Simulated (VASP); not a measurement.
# BeTe4 (C2/m) in VASP: notebook

BeTe4 is run at these levels: PBE; tasks: single point.

Program: VASP 6.6.1. These are calculated values, not measurements. Logs are shortened: lines on timing, memory, paths and dates and some standing lists are left out, and cuts for length are marked.

## 1. The cell of the first run

Symmetry: C2/m, No. 12, monoclinic system. Conventional cell: a = 5.406 Å, b = 3.931 Å, c = 13.405 Å, α = 90.00°, β = 101.51°, γ = 90.00°. Within 3.2 Å of Be (site symmetry 2/m) lie 6 Te at 2.45 to 2.79 Å. Within 3.2 Å of Te (site symmetry m) lie 3 Be at 2.45 to 2.79 Å. Within 3.6 Å of Te (site symmetry m) lie 5 Te at 2.77 to 3.34 Å.

The cell was generated, and may not be a known phase.

## 2. Single point, PBE

Contents of INCAR:

```
SYSTEM = BeTe4
  PREC = Accurate
  ENCUT = 600
  EDIFF = 1E-6
  ISMEAR = 0
  SIGMA = 0.2
  LREAL = .FALSE.
  LASPH = .TRUE.
  NELM = 120
  ALGO = Normal
  ISIF = 2
  LWAVE = .FALSE.
  LCHARG = .FALSE.
  GGA = PE
  NBANDS = 21
  GGA_COMPAT = .FALSE.
```

Contents of KPOINTS:

```
regular mesh
0
G
  5 5 2
  0 0 0
```

Contents of POSCAR:

```
BeTe4
1.0
    2.6974310678     -1.9655950097     -0.1766598117
    2.6974310678      1.9655950097     -0.1766598117
   -1.8683065483      0.0000000000     13.2861753373
Be Te
1 4
Direct
    0.0000000000      0.0000000000      0.0000000000
    0.6119662679      0.6119662679      0.8682172032
    0.0529370977      0.0529370977      0.6052956197
    0.9470629023      0.9470629023      0.3947043803
    0.3880337321      0.3880337321      0.1317827968
```

Potentials or basis: VASP PAW PBE potentials, release 64 (Be, Te).

The run is started by

```console
$ cat potpaw_PBE.64/Be/POTCAR potpaw_PBE.64/Te/POTCAR > POTCAR
$ mpirun -np 1 vasp_std > vasp.out
```

OUTCAR:

```text
SYSTEM = BeTe4
   PREC = Accurate
   ENCUT = 600
   EDIFF = 1E-6
   ISMEAR = 0
   LREAL = .FALSE.
   LASPH = .TRUE.
   NELM = 120
   ISIF = 2
   GGA = PE

 ion  position               nearest neighbor table
   1  0.000  0.000  0.000-   2 2.45   5 2.45   2 2.79   2 2.79   5 2.79   5 2.79
   2  0.612  0.612  0.868-   1 2.45   1 2.79   1 2.79
   3  0.053  0.053  0.605-   4 2.77
   4  0.947  0.947  0.395-   3 2.77
   5  0.388  0.388  0.132-   1 2.45   1 2.79   1 2.79

  Warning from LATTYP: Got some problem with cell dimensions!
  Tried to take original basis but could not verify dimensions!
  LATTYP: Found a base centered monoclinic cell.
 ALAT       =     5.4064195378
 B/A-ratio  =     0.7271337328
 C/A-ratio  =     2.4794689672
 COS(beta)  =    -0.1994644267

  Lattice vectors:

 A1 = (  -2.6974310678,   1.9655950097,   0.1766598117)
 A2 = (  -2.6974310678,  -1.9655950097,   0.1766598117)
 A3 = (   3.5265555873,   0.0000000000,  12.9328557139)

Analysis of symmetry for initial positions (statically):
=====================================================================
 Subroutine PRICEL returns:
 Original cell was already a primitive cell.

 Routine SETGRP: Setting up the symmetry group for a
 base centered monoclinic supercell.

 Subroutine GETGRP returns: Found  4 space group operations
 (whereof  4 operations were pure point group operations)
 out of a pool of  4 trial point group operations.

The static configuration has the point symmetry C_2h.

Analysis of symmetry for dynamics (positions and initial velocities):
=====================================================================
 Subroutine PRICEL returns:
 Original cell was already a primitive cell.

 Routine SETGRP: Setting up the symmetry group for a
 base centered monoclinic supercell.

 Subroutine GETGRP returns: Found  4 space group operations
 (whereof  4 operations were pure point group operations)
 out of a pool of  4 trial point group operations.

The dynamic configuration has the point symmetry C_2h.

 Subroutine INISYM returns: Found  4 space group operations
 (whereof  4 operations are pure point group operations),
 and found     1 'primitive' translations

----------------------------------------------------------------------------------------

                                     Primitive cell

  volume of cell :     139.5906

  direct lattice vectors                    reciprocal lattice vectors
     2.697431068 -1.965595010 -0.176659812     0.187084501 -0.254375900  0.026307887
     2.697431068  1.965595010 -0.176659812     0.187084501  0.254375900  0.026307887
    -1.868306548  0.000000000 13.286175337     0.004975143  0.000000000  0.075965812

  length of vectors
     3.342290651  3.342290651 13.416893249     0.316859297  0.316859297  0.076128553

  position of ions in fractional coordinates (direct lattice)
     0.000000000  0.000000000  0.000000000
     0.611966268  0.611966268  0.868217203
     0.052937098  0.052937098  0.605295620
     0.947062902  0.947062902  0.394704380
     0.388033732  0.388033732  0.131782797

  ion indices of the primitive-cell ions
   primitive index   ion index
                 1           1
                 2           2
                 3           3
                 4           4
                 5           5

----------------------------------------------------------------------------------------

 KPOINTS: regular mesh

Automatic generation of k-mesh.
 Grid dimensions read from file:
 generate k-points for:    5    5    2

 Generating k-lattice:

  Cartesian coordinates                     Fractional coordinates (reciprocal lattice)
     0.037416900 -0.050875180  0.005261577     0.200000000 -0.000000000  0.000000000
     0.037416900  0.050875180  0.005261577    -0.000000000  0.200000000  0.000000000
     0.002487572  0.000000000  0.037982906     0.000000000  0.000000000  0.500000000

  Length of vectors
     0.063371859  0.063371859  0.038064277

  Shift w.r.t. Gamma in fractional coordinates (k-lattice)
     0.000000000  0.000000000  0.000000000

 Subroutine IBZKPT returns following result:
 ===========================================

 Found     18 irreducible k-points:

 Following reciprocal coordinates:
            Coordinates               Weight
  0.000000  0.000000  0.000000      1.000000
  0.200000 -0.000000  0.000000      4.000000
  0.400000 -0.000000 -0.000000      4.000000
  0.200000  0.200000  0.000000      2.000000
  0.400000  0.200000 -0.000000      4.000000
 -0.400000  0.200000  0.000000      4.000000
[... 10 lines left out ...]
  0.400000  0.400000  0.500000      2.000000
 -0.400000  0.400000  0.500000      2.000000
   k-points           NKPTS =     18   k-points in BZ     NKDIM =     18   number of bands    NBANDS=     21
   number of dos      NEDOS =    301   number of ions     NIONS =      5
   total plane-waves  NPLWV =  84672
   dimension x,y,z NGX =    28 NGY =   28 NGZ =  108
   dimension x,y,z NGXF=    56 NGYF=   56 NGZF=  216
   ions per type =               1   4
   NGX,Y,Z   is equivalent  to a cutoff of  13.93, 13.93, 13.38 a.u.
   NGXF,Y,Z  is equivalent  to a cutoff of  27.85, 27.85, 26.76 a.u.
 SYSTEM =  BeTe4
   PREC   = accura    normal or accurate (medium, high low for compatibility)
   ISTART =      0    job   : 0-new  1-cont  2-samecut
   ICHARG =      2    charge: 1-file 2-atom 10-const
   ISPIN  =      1    spin polarized calculation?
   LNONCOLLINEAR =      F non collinear calculations
   LSORBIT =      F    spin-orbit coupling
   LASPH  =      T    aspherical Exc in radial PAW
   ENCUT  =  600.0 eV  44.10 Ry    6.64 a.u.   6.68  6.68 26.80*2*pi/ulx,y,z
   NELM   =    120;   NELMIN=  2; NELMDL= -5     # of ELM steps
   EDIFF  = 0.1E-05   stopping-criterion for ELM
   LREAL  =      F    real-space projection
   EDIFFG = 0.1E-04   stopping-criterion for IOM
   NSW    =      0    number of steps for IOM
   IBRION =     -1    ionic relax: 0-MD 1-quasi-New 2-CG
   NFREE  =      0    steps in history (QN), initial steepest desc. (CG)
   ISIF   =      2    stress and relaxation
   ISYM   =      2    0-nonsym 1-usesym 2-fastsym
   POTIM  = 0.5000    time-step for ionic-motion
   TEBEG  =    0.0;   TEEND  =   0.0 temperature during run
   PSTRESS=    0.0 pullay stress
   NELECT =      26.0000    total number of electrons
   NUPDOWN=      -1.0000    fix difference up-down
   EMIN   =  10.00;   EMAX   =-10.00  energy-range for DOS
   EFERMI =   0.00;   METHOD = LEGACY
   ISMEAR =     0;   SIGMA  =   0.20  broadening in eV -4-tet -1-fermi 0-gaus
   EFERMI_NEDOS =   21; number of points for ismear=-14 and -15
   IALGO  =     38    algorithm
   IMIX   =      4    mixing-type and parameters
     AMIX     =   0.40;   BMIX     =  1.00
     AMIX_MAG =   1.60;   BMIX_MAG =  1.00
  volume/ion in A,a.u.               =      27.92       188.40
  Fermi-wavevector in a.u.,A,eV,Ry     =   0.934933  1.766767 11.892852  0.874100
  Thomas-Fermi vector in A             =   2.061789
   LORBIT       =      0    0 simple, 1 ext, 2 COOP (PROOUT), +10 PAW based schemes
   GGA     = PE    functional components
   LHFCALC =     F    Hartree Fock is set to
   AEXX    =    0.0000 exact exchange contribution
   IVDW    =     0    specifies the selected vdW correction
   LEPSILON=     F    determine dielectric tensor
   LRPA    =     F    only Hartree local field effects (RPA)
 non-spin polarized calculation
 Gauss-broadening in eV      SIGMA  =   0.20
  energy-cutoff  :      600.00
  volume of cell :      139.59
 maximum number of plane-waves:      4684
   NGX = 13   NGY = 13   NGZ = 53

 number of electron      25.9999999 magnetization

 Free energy of the ion-electron system (eV)
  ---------------------------------------------------
  ext. energy  EPLUGINS =         0.00000000
  ---------------------------------------------------
  free energy    TOTEN  =       -15.81644980 eV

  energy without entropy =      -15.80524146  energy(sigma->0) =      -15.81084563

 E-fermi :   6.1580     XC(G=0):  -9.3833

 val. band max:        5.8920638362   @ k =   0.2000   0.0000   0.5000
 cond. band min:       6.2836340359   @ k =  -0.0000  -0.0000   0.5000
 fundamental gap:      0.3915701998
 Fermi energy:         6.1579609980

 k-point     1 :       0.0000    0.0000    0.0000
  band No.  band energies     occupation
      1      -7.3615      2.00000
      2      -6.6831      2.00000
      3      -6.0409      2.00000
      4      -5.2627      2.00000
      5       0.3912      2.00000
      6       2.1191      2.00000
[... 13 lines left out ...]
     20      12.1713      0.00000
     21      13.0695      0.00000

 k-point     2 :       0.2000   -0.0000    0.0000
  band No.  band energies     occupation
      1      -6.9412      2.00000
      2      -6.2142      2.00000
      3      -5.5763      2.00000
      4      -4.8427      2.00000
      5       0.8927      2.00000
      6       2.2950      2.00000
[... 13 lines left out ...]
     20      12.8699      0.00000
     21      13.1165      0.00000

 k-point     3 :       0.4000   -0.0000   -0.0000
  band No.  band energies     occupation
      1      -6.0337      2.00000
      2      -5.0609      2.00000
      3      -4.5806      2.00000
      4      -3.9371      2.00000
      5       0.8193      2.00000
      6       1.0873      2.00000
[... 13 lines left out ...]
     20      12.0018      0.00000
     21      12.0975      0.00000
[... 313 lines left out ...]
 k-point    17 :       0.4000    0.4000    0.5000
  band No.  band energies     occupation
      1      -5.2534      2.00000
      2      -4.2079      2.00000
      3      -3.6711      2.00000
      4      -3.0576      2.00000
      5       1.4752      2.00000
      6       1.6745      2.00000
[... 13 lines left out ...]
     20      10.0399      0.00000
     21      10.4293      0.00000

 k-point    18 :      -0.4000    0.4000    0.5000
  band No.  band energies     occupation
      1      -5.0018      2.00000
      2      -3.6607      2.00000
      3      -3.4681      2.00000
      4      -2.8156      2.00000
      5       1.0572      2.00000
      6       1.4412      2.00000
[... 13 lines left out ...]
     20      10.7764      0.00000
     21      11.0224      0.00000

------------------------ aborting loop because EDIFF is reached ----------------------------------------

  FORCE on cell =-STRESS in cart. coord.  units (eV):
  Direction    XX          YY          ZZ          XY          YZ          ZX
  --------------------------------------------------------------------------------------
  -------------------------------------------------------------------------------------
  Total        0.1249295     -0.0689547      0.0180854      0.0000000      0.0000000     -0.0108229
  in kB        1.4339016     -0.7914407      0.2075785      0.0000000      0.0000000     -0.1242216
  external PRESSURE =       0.2833465 kB  Pullay stress =       0.0000000 kB

 VOLUME and BASIS-vectors are now :
 -----------------------------------------------------------------------------
  energy-cutoff  :      600.00
  volume of cell :      139.59
      direct lattice vectors                 reciprocal lattice vectors
     2.697431068 -1.965595010 -0.176659812     0.187084501 -0.254375900  0.026307887
     2.697431068  1.965595010 -0.176659812     0.187084501  0.254375900  0.026307887
    -1.868306548  0.000000000 13.286175337     0.004975143  0.000000000  0.075965812

 POSITION                                       TOTAL-FORCE (eV/Angst)
 -----------------------------------------------------------------------------------
      0.00000      0.00000      0.00000        -0.000000      0.000000      0.000000
      1.67938      0.00000     11.31907        -0.006898      0.000000     -0.004929
     -0.84529      0.00000      8.02336         0.000550      0.000000      0.007413
      4.37185      0.00000      4.90950        -0.000550      0.000000     -0.007413
      1.84718      0.00000      1.61379         0.006898      0.000000      0.004929
 -----------------------------------------------------------------------------------
    total drift:                                0.000000      0.000000     -0.000000

  FREE ENERGIE OF THE ION-ELECTRON SYSTEM (eV)
  ---------------------------------------------------
  free  energy   TOTEN  =       -15.8164498035 eV

  energy  without entropy=      -15.8052414551  energy(sigma->0) =      -15.81084563
```

It took 64 s on 1 thread of Intel Xeon 8481C, shared host; peak memory 0.29 GiB.

What came out:

* Free energy: -15.8164 eV
* Pressure: 0.0 GPa
* Largest force: 0.008 eV/Å
* Band gap on the k mesh: zero (bands 13 and 14 overlap by 3.28 eV)

Forces in eV/Å, atoms in the order of the input:
```
Be   0.000  0.000  0.000
Te  -0.007  0.000 -0.005
Te   0.001  0.000  0.007
Te  -0.001  0.000 -0.007
Te   0.007  0.000  0.005
```

Stress tensor (GPa, compression positive):
```
 0.14  0.00 -0.01
 0.00 -0.08  0.00
-0.01  0.00  0.02
```

Levels at points of the mesh, in eV from the Fermi level:
| k point | band 12 | band 13 | band 14 | band 15 | band 16 | band 17 |
| --- | --- | --- | --- | --- | --- | --- |
| (0.00, 0.00, 0.00) | 1.56 | 2.05 | 2.11 | 2.18 | 3.09 | 4.24 |
| (0.00, 0.00, 0.50) | 1.56 | 1.97 | 2.14 | 2.17 | 3.09 | 4.25 |

Caveat: the k points lie up to 0.40 Å⁻¹ apart, too coarse for converged energies and pressures of a metal; spin-orbit coupling is left out, which moves the levels of the heavy elements; this functional lacks dispersion, which binds layers or chains, so the pressure and a relaxed spacing across them are unreliable.

## 3. Single point, PBE

This run uses another cell than the first one, of 33.37 Å³/atom.

Contents of INCAR:

```
SYSTEM = BeTe4
  PREC = Accurate
  ENCUT = 600
  EDIFF = 1E-6
  ISMEAR = 0
  SIGMA = 0.2
  LREAL = .False.
  LASPH = .True.
  NELM = 120
  ALGO = Normal
  ISIF = 2
  LWAVE = .False.
  LCHARG = .False.
  GGA = PE
  NBANDS = 21
  GGA_COMPAT = .False.
```

Contents of KPOINTS:

```
Automatic mesh
0
Gamma
  4 4 3
  0 0 0
```

Contents of POSCAR:

```
BeTe4
1.0
    3.0475947876     -4.1362130809      0.2929057104
    3.0475947876      4.1362130809      0.2929057104
   -1.7405321976      0.0000000000      6.4499944990
Be Te
1 4
Direct
    0.5000000000      0.5000000000      0.0000000000
    0.7505112030      0.2494887970      0.5000000000
    0.2494887970      0.7505112030      0.5000000000
    0.2272788263      0.7727211737      0.0000000000
    0.7727211737      0.2272788263      0.0000000000
```

Potentials or basis: VASP PAW PBE potentials, release 64 (Be, Te).

The run is started by

```console
$ cat potpaw_PBE.64/Be/POTCAR potpaw_PBE.64/Te/POTCAR > POTCAR
$ mpirun -np 1 vasp_std > vasp.out
```

OUTCAR:

```text
SYSTEM = BeTe4
   PREC = Accurate
   ENCUT = 600
   EDIFF = 1E-6
   ISMEAR = 0
   LREAL = .False.
   LASPH = .True.
   NELM = 120
   ISIF = 2
   GGA = PE

 ion  position               nearest neighbor table
   1  0.500  0.500  0.000-   4 2.26   5 2.26
   2  0.751  0.249  0.500-   3 3.06   3 3.06   5 3.35   5 3.35
   3  0.249  0.751  0.500-   2 3.06   2 3.06   4 3.35   4 3.35
   4  0.227  0.773  0.000-   1 2.26   5 3.08   5 3.08   3 3.35   3 3.35
   5  0.773  0.227  0.000-   1 2.26   4 3.08   4 3.08   2 3.35   2 3.35

[... 604 lines left out ...]
  --------------------------------------------------------------------------------------
  -------------------------------------------------------------------------------------
  Total        0.1362246      0.5696492      0.3977867      0.0000000      0.0000000      0.2983833
  in kB        1.3082674      5.4707714      3.8202462      0.0000000      0.0000000      2.8656006
  external PRESSURE =       3.5330950 kB  Pullay stress =       0.0000000 kB

 VOLUME and BASIS-vectors are now :
 -----------------------------------------------------------------------------
  energy-cutoff  :      600.00
  volume of cell :      166.83
      direct lattice vectors                 reciprocal lattice vectors
     3.047594788 -4.136213081  0.292905710     0.159916309 -0.120883521  0.043153445
     3.047594788  4.136213081  0.292905710     0.159916309  0.120883521  0.043153445
    -1.740532198  0.000000000  6.449994499    -0.014524167  0.000000000  0.151119543

 POSITION                                       TOTAL-FORCE (eV/Angst)
 -----------------------------------------------------------------------------------
      3.04759      0.00000      0.29291         0.000000      0.000000      0.000000
      2.17733     -2.07234      3.51790        -0.000000      0.041841     -0.000000
      2.17733      2.07234      3.51790         0.000000     -0.041841      0.000000
      3.04759      2.25607      0.29291         0.000000     -0.001893      0.000000
      3.04759     -2.25607      0.29291        -0.000000      0.001893      0.000000
 -----------------------------------------------------------------------------------
    total drift:                                0.000000      0.000000     -0.000000

  FREE ENERGIE OF THE ION-ELECTRON SYSTEM (eV)
  ---------------------------------------------------
  free  energy   TOTEN  =       -14.9133443062 eV

  energy  without entropy=      -14.8641539007  energy(sigma->0) =      -14.88874910
```

Wall time 63 s (1 thread of Intel Xeon 8481C, shared host); peak memory 0.31 GiB.

What came out:

* Free energy: -14.9133 eV
* Pressure: 0.4 GPa
* Largest force: 0.042 eV/Å
* Band gap on the k mesh: zero (bands 13 and 14 overlap by 1.91 eV)

Forces on the atoms (eV/Å):
```
Be   0.000  0.000  0.000
Te   0.000  0.042  0.000
Te   0.000 -0.042  0.000
Te   0.000 -0.002  0.000
Te   0.000  0.002  0.000
```

Stress tensor (GPa, compression positive):
```
0.13 0.00 0.29
0.00 0.55 0.00
0.29 0.00 0.38
```

Levels at points of the mesh, in eV from the Fermi level:
```csv
k point,band 9,band 10,band 11,band 12,band 13,band 14,band 15,band 16,band 17,band 18
"(0.00, 0.00, 0.00)",-3.69,-2.35,-0.86,-0.70,0.10,0.77,0.93,2.29,2.41,2.50
"(0.50, 0.00, 0.00)",-2.37,-2.22,-1.22,-1.16,-0.68,-0.66,1.36,1.61,2.21,2.53
"(0.50, 0.50, 0.00)",-2.87,-2.79,-2.12,0.77,1.06,1.25,2.02,2.80,2.93,3.44
```

Caveat: spin-orbit coupling is left out, which moves the levels of the heavy elements.

The gap in the log of VASP goes by the Fermi energy; the results here count the filled bands.